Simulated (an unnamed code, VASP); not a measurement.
# Si: VASP beside the unnamed code

INCAR

```
SYSTEM = Si
ALGO     = Normal         ! electronic algorithm
EDIFF    = 1E-6           ! SCF threshold, eV
ENCUT    = 520            ! plane-wave cutoff, eV
GGA      = PE             ! functional
ISIF     = 2              ! what is computed and relaxed
ISMEAR   = 0              ! smearing method
LASPH    = .TRUE.         ! aspherical terms in the spheres
LCHARG   = .FALSE.        ! write CHGCAR
LREAL    = .FALSE.        ! projectors in reciprocal space
LWAVE    = .FALSE.        ! write WAVECAR
NBANDS   = 26             ! bands
NELM     = 80             ! most SCF steps
PREC     = Accurate       ! precision mode
SIGMA    = 0.1            ! smearing width, eV
```

The input KPOINTS:

```
k-points
0
G
  4 4 4
  0 0 0
```

The input POSCAR:

```
Si
1.0
    4.7746498700      0.0000000000      0.0000000000
    0.0000000000      4.7746498700      0.0000000000
    0.0000000000      0.0000000000      5.8865038000
Si
8
Direct
    0.4612720000      0.7598320200      0.9035400000
    0.5387280000      0.7598320200      0.4035400000
    0.7598320200      0.5387280000      0.0964600000
    0.2401679800      0.4612720000      0.0964600000
    0.7598320200      0.4612720000      0.5964600000
    0.4612720000      0.2401679800      0.4035400000
    0.2401679800      0.5387280000      0.5964600000
    0.5387280000      0.2401679800      0.9035400000
```

Input for the unnamed code:

```yaml
crystal:
  lattice:
    - [4.77464987, 0.0, 0.0]
    - [0.0, 4.77464987, 0.0]
    - [0.0, 0.0, 5.8865038]
  atoms:
    - { symbol: Si, position: [0.461272, 0.75983202, 0.90354] }
    - { symbol: Si, position: [0.538728, 0.75983202, 0.40354] }
    - { symbol: Si, position: [0.75983202, 0.538728, 0.09646] }
    - { symbol: Si, position: [0.24016798, 0.461272, 0.09646] }
    - { symbol: Si, position: [0.75983202, 0.461272, 0.59646] }
    - { symbol: Si, position: [0.461272, 0.24016798, 0.40354] }
    - { symbol: Si, position: [0.24016798, 0.538728, 0.59646] }
    - { symbol: Si, position: [0.538728, 0.24016798, 0.90354] }
basis:
  ecutwfc: 420
kpoints:
  mp_grid: { grid: [4, 4, 4] }
hamiltonian:
  xc: pbe
scf:
  occupations: { method: gaussian, width: 0.1 }
  lower_state_search: "off"
output:
  forces: true
  stress: true
  eigenvalues: true
```

Alike in both runs: task single point; functional PBE; k mesh 4 × 4 × 4; occupations gaussian, width 0.1 eV; no spin polarisation.

|  | VASP | unnamed code |
| --- | --- | --- |
| version | VASP 6.6.1 | unnamed code |
| potentials or method | VASP PAW PBE potentials, release 64 (Si) | scalar-relativistic, plane waves, PAW |
| plane-wave cutoff (eV) | 520 | 420 |
| valence electrons in the cell | 32 | 32 |

The unnamed code gave:

```
gap on the k mesh at the Fermi level (eV) : none
rms of the force components (eV/Å)        : 3.066
```

Estimate VASP's values.

gap on the k mesh at the Fermi level (eV): none; rms of the force components (eV/Å): 3.047.

Atom by atom the forces differ by 0.019 eV/Å (rms over components). A gap of «none» marks a metal or a gap that the smearing closes.

Time and hardware:

- unnamed code: 3.5 s of wall time on 1 thread of an AMD EPYC 7R43 (Zen 3), started by `dft run input.yaml --threads 1 --pin off --max-ram 2560MiB --backend cpu --events-out ev --progress --plain --runs-dir out`.

Each time is that of a single run on a host shared with other jobs, which can slow it. A run may also have computed things that aren't shown. The unnamed code was a development build. These times show the scale of the cost.
